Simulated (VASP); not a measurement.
Wanted: the native input for a VASP 6.6.1 run.

```
Task                   : single point
Functional             : PBE
Potentials or basis    : VASP PAW PBE potentials, release 64 (Si, B)
Cutoff                 : 500 eV
k mesh                 : 5 × 5 × 4
Occupations            : gaussian, width 0.2 eV
Spin                   : no spin polarisation
Dipole correction      : no
Further INCAR settings : ALGO = Normal; EDIFF = 1e-06; NBANDS = 20
```

The structure of SiB6 lies in POSCAR:

```
SiB6
1.0
    3.6125581325      0.0000000027      0.0000000000
   -1.8062790685      3.1285671140      0.0000000000
    0.0000000000      0.0000000000      4.8178948781
Si B
1 6
Direct
    0.0000000000      0.0000000000      0.5000000000
    0.4998896607      0.5001103393      0.1931571300
    0.4998896607      0.9997793214      0.1931571300
    0.0002206786      0.5001103393      0.1931571300
    0.5001103393      0.4998896607      0.8068428700
    0.9997793214      0.4998896607      0.8068428700
    0.5001103393      0.0002206786      0.8068428700
```

The cell was generated, and may not be a known phase.

The input as run:

INCAR

```
SYSTEM = SiB6
PREC = Accurate
ENCUT = 500
EDIFF = 1E-6
ISMEAR = 0
SIGMA = 0.2
LREAL = .FALSE.
LASPH = .TRUE.
NELM = 120
ALGO = Normal
ISIF = 2
LWAVE = .FALSE.
LCHARG = .FALSE.
GGA = PE
NBANDS = 20
GGA_COMPAT = .FALSE.
```

KPOINTS

```
regular mesh
0
G
  5 5 4
  0 0 0
```

Potentials or basis: VASP PAW PBE potentials, release 64 (Si, B).

Command:

```sh
$ cat potpaw_PBE.64/Si/POTCAR potpaw_PBE.64/B/POTCAR > POTCAR
$ mpirun -np 1 vasp_std > vasp.out
```

It gave:

| Property | Result |
| --- | --- |
| Pressure | 0.2 GPa |
| Largest force | 0.023 eV/Å |
| Band gap on the k mesh | zero (bands 11 and 12 overlap by 2.03 eV) |

Caveat: the k points lie up to 0.40 Å⁻¹ apart, too coarse for converged energies and pressures of a metal.

It took 35 s on 1 thread of Intel Xeon 8481C, on a shared host, peak memory 0.16 GiB.
